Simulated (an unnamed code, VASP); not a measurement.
HgTe: VASP beside the unnamed code

```
Hg Te
1.0
    -0.01458    3.33360    3.29220
     3.29790   -0.02622    3.30383
     3.31984    3.36718   -0.04816
Hg Te
1 1
Direct
  0.98780 0.00220 0.00085
  0.26220 0.24780 0.24915
```

Change from the starting cell: all atoms moved at random (sigma 0.03 Å), cell strained at random (1 %).

Alike in both runs: task single point; functional PBE; k mesh 10 × 10 × 10; occupations gaussian, width 0.05 eV; no spin polarisation.

|  | VASP | unnamed code |
| --- | --- | --- |
| version | VASP 6.6.1 | unnamed code |
| potentials or method | VASP PAW PBE potentials, release 64 (Hg, Te) | scalar-relativistic, plane waves, PAW |
| plane-wave cutoff (eV) | 520 | 420 |
| valence electrons in the cell | 18 | 36 |

VASP gave:

* gap on the k mesh at the Fermi level (eV): 0.08
* least direct gap on the mesh (eV): 0.08
* pressure (GPa): -0.1
* traceless stress, the component that is largest in VASP (GPa): 0.79
* rms of the force components (eV/Å): 0.196

Q: What did the unnamed code give for the same quantities?

A: gap on the k mesh at the Fermi level (eV): 0.08; least direct gap on the mesh (eV): 0.08; pressure (GPa): -0.1; traceless stress, the component that is largest in VASP (GPa): 0.77; rms of the force components (eV/Å): 0.192.

Atom by atom the forces differ by 0.004 eV/Å (rms over components). VASP's potentials hold 18 valence electrons a cell and the unnamed code's 36, so a difference there can come from the potentials and not from the codes.

Spin-orbit coupling is off throughout.

Time and hardware:

- unnamed code: 11 s of wall time on 4 threads of an AMD EPYC 7R43 (Zen 3), started by `dft run input.yaml --threads 4 --pin off --max-ram 7168MiB --backend cpu --events-out ev --progress --plain --runs-dir out`.

Each time is that of a single run on a shared host, so it is rough. A time includes anything else that the run computed. The unnamed code was a development build. These times show the scale of the cost.
